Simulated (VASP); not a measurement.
# Nd (P6_3/mmc) in VASP: single point with PBE

Aim: the single point of Nd with PBE.

All numbers are computed with VASP 6.6.1; they aren't measurements. Logs are shortened: lines on timing, memory, paths and dates and some standing lists are left out, and cuts for length are marked.

## 1. The cell of the first run

It takes space group P6_3/mmc (No. 194, hexagonal). Conventional cell: a = 3.687 Å, b = 3.687 Å, c = 5.850 Å, α = 90.00°, β = 90.00°, γ = 120.00°. Nd (site symmetry -6m2) has 12 Nd at 3.62 to 3.69 Å within 4.8 Å.

## 2. Single point, PBE, collinear spin, ferromagnetic start

File INCAR:

```
SYSTEM = Nd
ALGO     = Normal         ! electronic algorithm
EDIFF    = 1E-6           ! SCF threshold, eV
ENCUT    = 520            ! plane-wave cutoff, eV
GGA      = PE             ! functional
ISIF     = 2              ! what is computed and relaxed
ISMEAR   = 0              ! smearing method
ISPIN    = 2              ! spin polarisation
LASPH    = .TRUE.         ! aspherical terms in the spheres
LCHARG   = .TRUE.         ! write CHGCAR
LELF     = .TRUE.         ! ELF
LMAXMIX  = 6              ! l up to which the mixer works
LORBIT   = 11             ! projections on sites
LREAL    = .FALSE.        ! projectors in reciprocal space
LVHAR    = .TRUE.       
LWAVE    = .FALSE.        ! write WAVECAR
MAGMOM   = 3 3            ! initial moments
NBANDS   = 25             ! bands
NELM     = 150            ! most SCF steps
PREC     = Accurate       ! precision mode
SIGMA    = 0.05           ! smearing width, eV
```

File KPOINTS:

```
k-points
0
G
  14 14 8
  0 0 0
```

File POSCAR:

```
Nd
1.0
    3.6874957605      0.0000000000      0.0000000000
   -1.8437478802      3.1934650049      0.0000000000
    0.0000000000      0.0000000000      5.8496138920
Nd
2
Direct
    0.3333333333      0.6666666667      0.7500000000
    0.6666666667      0.3333333333      0.2500000000
```

Potentials or basis: VASP PAW PBE potentials, release 64 (Nd).

On the command line:

```bash
$ cat potpaw_PBE.64/Nd/POTCAR > POTCAR
$ mpirun -np 1 vasp_std > vasp.out
```

OUTCAR:

```text
SYSTEM = Nd
   EDIFF = 1E-6
   ENCUT = 520
   GGA = PE
   ISIF = 2
   ISMEAR = 0
   ISPIN = 2
   LASPH = .TRUE.
   LORBIT = 11
   LREAL = .FALSE.
   NELM = 150
   PREC = Accurate

 ion  position               nearest neighbor table
   1  0.333  0.667  0.750-
   2  0.667  0.333  0.250-

  LATTYP: Found a hexagonal cell.
 ALAT       =     3.6874957605
 C/A-ratio  =     1.5863377945

  Lattice vectors:

 A1 = (   3.6874957605,   0.0000000000,   0.0000000000)
 A2 = (  -1.8437478802,   3.1934650049,   0.0000000000)
 A3 = (   0.0000000000,   0.0000000000,   5.8496138920)

Analysis of symmetry for initial positions (statically):
=====================================================================
 Subroutine PRICEL returns:
 Original cell was already a primitive cell.

 Routine SETGRP: Setting up the symmetry group for a
 hexagonal supercell.

 Subroutine GETGRP returns: Found 24 space group operations
 (whereof 12 operations were pure point group operations)
 out of a pool of 24 trial point group operations.

The static configuration has the point symmetry D_3d.
 The point group associated with its full space group is D_6h.

Analysis of symmetry for dynamics (positions and initial velocities):
=====================================================================
 Subroutine PRICEL returns:
 Original cell was already a primitive cell.

 Routine SETGRP: Setting up the symmetry group for a
 hexagonal supercell.

 Subroutine GETGRP returns: Found 24 space group operations
 (whereof 12 operations were pure point group operations)
 out of a pool of 24 trial point group operations.

The dynamic configuration has the point symmetry D_3d.
 The point group associated with its full space group is D_6h.

Analysis of structural, dynamic, and magnetic symmetry:
=====================================================================
 Subroutine PRICEL returns:
 Original cell was already a primitive cell.

 Routine SETGRP: Setting up the symmetry group for a
 hexagonal supercell.

 Subroutine GETGRP returns: Found 24 space group operations
 (whereof 12 operations were pure point group operations)
 out of a pool of 24 trial point group operations.

The overall configuration has the point symmetry D_3d.
 The point group associated with its full space group is D_6h.

 Subroutine INISYM returns: Found 24 space group operations
 (whereof 12 operations are pure point group operations),
 and found     1 'primitive' translations

----------------------------------------------------------------------------------------

                                     Primitive cell

  volume of cell :      68.8844

  direct lattice vectors                    reciprocal lattice vectors
     3.687495761  0.000000000  0.000000000     0.271186752  0.156569745  0.000000000
    -1.843747880  3.193465005  0.000000000     0.000000000  0.313139489  0.000000000
     0.000000000  0.000000000  5.849613892     0.000000000  0.000000000  0.170951454

  length of vectors
     3.687495761  3.687495760  5.849613892     0.313139489  0.313139489  0.170951454

  position of ions in fractional coordinates (direct lattice)
     0.333333333  0.666666667  0.750000000
     0.666666667  0.333333333  0.250000000

  ion indices of the primitive-cell ions
   primitive index   ion index
                 1           1
                 2           2

----------------------------------------------------------------------------------------

 KPOINTS: k-points

Automatic generation of k-mesh.
 Grid dimensions read from file:
 generate k-points for:   14   14    8

 Generating k-lattice:

  Cartesian coordinates                     Fractional coordinates (reciprocal lattice)
     0.019370482  0.011183553  0.000000000     0.071428571  0.000000000  0.000000000
     0.000000000  0.022367106  0.000000000     0.000000000  0.071428571  0.000000000
     0.000000000  0.000000000  0.021368932     0.000000000  0.000000000  0.125000000

  Length of vectors
     0.022367106  0.022367106  0.021368932

  Shift w.r.t. Gamma in fractional coordinates (k-lattice)
     0.000000000  0.000000000  0.000000000

 Subroutine IBZKPT returns following result:
 ===========================================

 Found    120 irreducible k-points:

 Following reciprocal coordinates:
            Coordinates               Weight
  0.000000  0.000000  0.000000      1.000000
  0.071429 -0.000000  0.000000      6.000000
  0.142857 -0.000000  0.000000      6.000000
  0.214286 -0.000000  0.000000      6.000000
  0.285714 -0.000000  0.000000      6.000000
  0.357143  0.000000  0.000000      6.000000
[... 16 lines left out ...]
  0.285714  0.285714  0.000000      6.000000
  0.357143  0.285714  0.000000      6.000000
 [... further k-points ...]
   k-points           NKPTS =    120   k-points in BZ     NKDIM =    120   number of bands    NBANDS=     25
   number of dos      NEDOS =    301   number of ions     NIONS =      2
   total plane-waves  NPLWV =  37632
   dimension x,y,z NGX =    28 NGY =   28 NGZ =   48
   dimension x,y,z NGXF=    56 NGYF=   56 NGZF=   96
   ions per type =               2
   NGX,Y,Z   is equivalent  to a cutoff of  12.62, 12.62, 13.64 a.u.
   NGXF,Y,Z  is equivalent  to a cutoff of  25.25, 25.25, 27.28 a.u.
 SYSTEM =  Nd
   PREC   = accura    normal or accurate (medium, high low for compatibility)
   ISTART =      0    job   : 0-new  1-cont  2-samecut
   ICHARG =      2    charge: 1-file 2-atom 10-const
   ISPIN  =      2    spin polarized calculation?
   LNONCOLLINEAR =      F non collinear calculations
   LSORBIT =      F    spin-orbit coupling
   LASPH  =      T    aspherical Exc in radial PAW
   ENCUT  =  520.0 eV  38.22 Ry    6.18 a.u.   6.86  6.86 10.88*2*pi/ulx,y,z
   NELM   =    150;   NELMIN=  2; NELMDL= -5     # of ELM steps
   EDIFF  = 0.1E-05   stopping-criterion for ELM
   LREAL  =      F    real-space projection
   EDIFFG = 0.1E-04   stopping-criterion for IOM
   NSW    =      0    number of steps for IOM
   IBRION =     -1    ionic relax: 0-MD 1-quasi-New 2-CG
   NFREE  =      0    steps in history (QN), initial steepest desc. (CG)
   ISIF   =      2    stress and relaxation
   ISYM   =      2    0-nonsym 1-usesym 2-fastsym
   POTIM  = 0.5000    time-step for ionic-motion
   TEBEG  =    0.0;   TEEND  =   0.0 temperature during run
   PSTRESS=    0.0 pullay stress
   NELECT =      28.0000    total number of electrons
   NUPDOWN=      -1.0000    fix difference up-down
   EMIN   =  10.00;   EMAX   =-10.00  energy-range for DOS
   EFERMI =   0.00;   METHOD = LEGACY
   ISMEAR =     0;   SIGMA  =   0.05  broadening in eV -4-tet -1-fermi 0-gaus
   EFERMI_NEDOS =   21; number of points for ismear=-14 and -15
   IALGO  =     38    algorithm
   IMIX   =      4    mixing-type and parameters
     AMIX     =   0.40;   BMIX     =  1.00
     AMIX_MAG =   1.60;   BMIX_MAG =  1.00
  volume/ion in A,a.u.               =      34.44       232.43
  Fermi-wavevector in a.u.,A,eV,Ry     =   1.212701  2.291673 20.009336  1.470645
  Thomas-Fermi vector in A             =   2.348177
   LORBIT       =     11    0 simple, 1 ext, 2 COOP (PROOUT), +10 PAW based schemes
   GGA     = PE    functional components
   LHFCALC =     F    Hartree Fock is set to
   AEXX    =    0.0000 exact exchange contribution
   IVDW    =     0    specifies the selected vdW correction
   LEPSILON=     F    determine dielectric tensor
   LRPA    =     F    only Hartree local field effects (RPA)
 spin polarized calculation
 Gauss-broadening in eV      SIGMA  =   0.05
  energy-cutoff  :      520.00
  volume of cell :       68.88
 maximum number of plane-waves:      1890
 NGX is ok and might be reduce to    28

 number of electron      28.0000006 magnetization       8.2188839

 Free energy of the ion-electron system (eV)
  ---------------------------------------------------
  ext. energy  EPLUGINS =         0.00000000
  ---------------------------------------------------
  free energy    TOTEN  =       -12.96956759 eV

  energy without entropy =      -12.95966292  energy(sigma->0) =      -12.96461525

 E-fermi :   4.6183     XC(G=0):  -9.8515

 val. band max:        4.6181011264   @ k =   0.2857   0.2143   0.1250
 cond. band min:       4.6190576298   @ k =   0.4286   0.1429   0.1250
 fundamental gap:      0.0009565035
 Fermi energy:         4.6183415530

 spin component 1

 k-point     1 :       0.0000    0.0000    0.0000
  band No.  band energies     occupation
      1     -32.7443      1.00000
      2     -32.5898      1.00000
      3     -14.5664      1.00000
      4     -13.5924      1.00000
      5     -13.5924      1.00000
      6     -13.4195      1.00000
[... 17 lines left out ...]
     24       5.2343      0.00000
     25       6.2314      0.00000
[... 621 lines left out ...]
      3     -14.2806      1.00000
      4     -14.0959      1.00000
      5     -14.0883      1.00000
      6     -13.8861      1.00000
[... 17 lines left out ...]
     24       5.1201      0.00000
     25       5.3234      0.00000

 [... further k-points ...]

 spin component 2

 k-point     1 :       0.0000    0.0000    0.0000
  band No.  band energies     occupation
      1     -31.1053      1.00000
      2     -30.9378      1.00000
      3     -13.2861      1.00000
      4     -12.2976      1.00000
      5     -12.2976      1.00000
      6     -12.1170      1.00000
[... 17 lines left out ...]
     24       7.5802      0.00000
     25       7.5806      0.00000
[... 621 lines left out ...]
      3     -13.0420      1.00000
      4     -12.8253      1.00000
      5     -12.8182      1.00000
      6     -12.5787      1.00000
[... 17 lines left out ...]
     24       7.1803      0.00000
     25       7.3038      0.00000

 [... further k-points ...]

------------------------ aborting loop because EDIFF is reached ----------------------------------------

  FORCE on cell =-STRESS in cart. coord.  units (eV):
  Direction    XX          YY          ZZ          XY          YZ          ZX
  --------------------------------------------------------------------------------------
  -------------------------------------------------------------------------------------
  Total        0.0077048      0.0077048      0.0281979      0.0000000     -0.0000000      0.0000000
  in kB        0.1792055      0.1792055      0.6558525      0.0000000     -0.0000000      0.0000000
  external PRESSURE =       0.3380878 kB  Pullay stress =       0.0000000 kB

 VOLUME and BASIS-vectors are now :
 -----------------------------------------------------------------------------
  energy-cutoff  :      520.00
  volume of cell :       68.88
      direct lattice vectors                 reciprocal lattice vectors
     3.687495761  0.000000000  0.000000000     0.271186752  0.156569745  0.000000000
    -1.843747880  3.193465005  0.000000000     0.000000000  0.313139489  0.000000000
     0.000000000  0.000000000  5.849613892     0.000000000  0.000000000  0.170951454

 POSITION                                       TOTAL-FORCE (eV/Angst)
 -----------------------------------------------------------------------------------
     -0.00000      2.12898      4.38721        -0.000000      0.000000      0.000000
      1.84375      1.06449      1.46240         0.000000      0.000000      0.000000
 -----------------------------------------------------------------------------------
    total drift:                                0.000000     -0.000000      0.000000

  FREE ENERGIE OF THE ION-ELECTRON SYSTEM (eV)
  ---------------------------------------------------
  free  energy   TOTEN  =       -12.9695675878 eV

  energy  without entropy=      -12.9596629207  energy(sigma->0) =      -12.96461525

 total charge

# of ion       s       p       d       f       tot
--------------------------------------------------
    1        2.025   5.364   0.555   3.267  11.211
    2        2.025   5.364   0.555   3.267  11.211
--------------------------------------------------
tot          4.050  10.729   1.109   6.534  22.422

 magnetization (x)

# of ion       s       p       d       f       tot
--------------------------------------------------
    1       -0.003  -0.092   0.212   3.241   3.358
    2       -0.003  -0.092   0.212   3.241   3.358
--------------------------------------------------
tot         -0.006  -0.183   0.424   6.482   6.716
```

It took 18 min on 1 thread of Intel Xeon 8481C, shared host; peak memory 0.45 GiB.

Results:

```
Free energy                                           : -12.9696 eV
Pressure                                              : 0.0 GPa
Net moment                                            : 8.22 μB per cell
Site moments                                          : Nd +3.36 μB
Valence electrons inside the program's atomic spheres : Nd 11.21
```

Caveat: the magnetic or orbital state may not be the lowest; spin-orbit coupling is left out, which moves the levels of the heavy elements; semilocal functionals describe open f shells poorly, which spoils levels, moments and volumes. The state reached can hang on the start; a lower one may exist.
